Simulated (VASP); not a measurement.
Set up this calculation in VASP 6.6.1, as the native input.

* Task: single point
* Functional: PBE
* Potentials or basis: VASP PAW PBE potentials, release 64 (Ti_sv, O)
* Cutoff: 520 eV
* k mesh: 8 × 8 × 8
* Occupations: gaussian, width 0.05 eV
* Spin: no spin polarisation
* Hubbard terms: Ti d U = 4.0 eV
* Dipole correction: no
* Further INCAR settings: ALGO = Normal; EDIFF = 1e-06; NBANDS = 33

The structure of TiO2 lies in POSCAR:

```
TiO2
1.0
   -1.7961012887      1.7961012887      5.5219338020
    1.7961012887     -1.7961012887      5.5219338020
    1.7961012887      1.7961012887     -5.5219338020
Ti O
2 4
Direct
    0.0000000000      0.0000000000      0.0000000000
    0.7500000000      0.2500000000      0.5000000000
    0.1950026379      0.1950026379      0.0000000000
    0.9450026379      0.4450026379      0.5000000000
    0.5549973621      0.0549973621      0.5000000000
    0.8049973621      0.8049973621      0.0000000000
```

This cell differs from its parent crystal: atoms shifted along a free coordinate, c/a of the conventional cell at fixed volume 3.0744.

One way to write it, as run:

INCAR

```
PREC = Accurate
ENCUT = 520
EDIFF = 1E-6
ISMEAR = 0
SIGMA = 0.05
LREAL = False
LASPH = True
NELM = 150
ALGO = Normal
ISIF = 2
LWAVE = False
LCHARG = False
LMAXMIX = 4
LDAU = True
LDAUTYPE = 2
LDAUL = 2 -1
LDAUU = 4 0
LDAUJ = 0 0
LDAUPRINT = 1
GGA = PE
NBANDS = 33
```

KPOINTS

```
Automatic mesh
0
Gamma
  8 8 8
```

Potentials or basis: VASP PAW PBE potentials, release 64 (Ti_sv, O).

Launch:

```console
$ cat potpaw_PBE.64/Ti_sv/POTCAR potpaw_PBE.64/O/POTCAR > POTCAR
$ mpirun -np 1 vasp_std > vasp.out
```

It gave:

```
Pressure               : 9.5 GPa
Largest force          : 0.143 eV/Å
Band gap on the k mesh : 3.07 eV (least direct gap 3.32 eV)
```

Caveat: the stress differs along the axes, from -5 to 17 GPa.

It took 9.8 min on 1 thread of AMD EPYC 7R13, with other jobs on the host, peak memory 0.38 GiB.
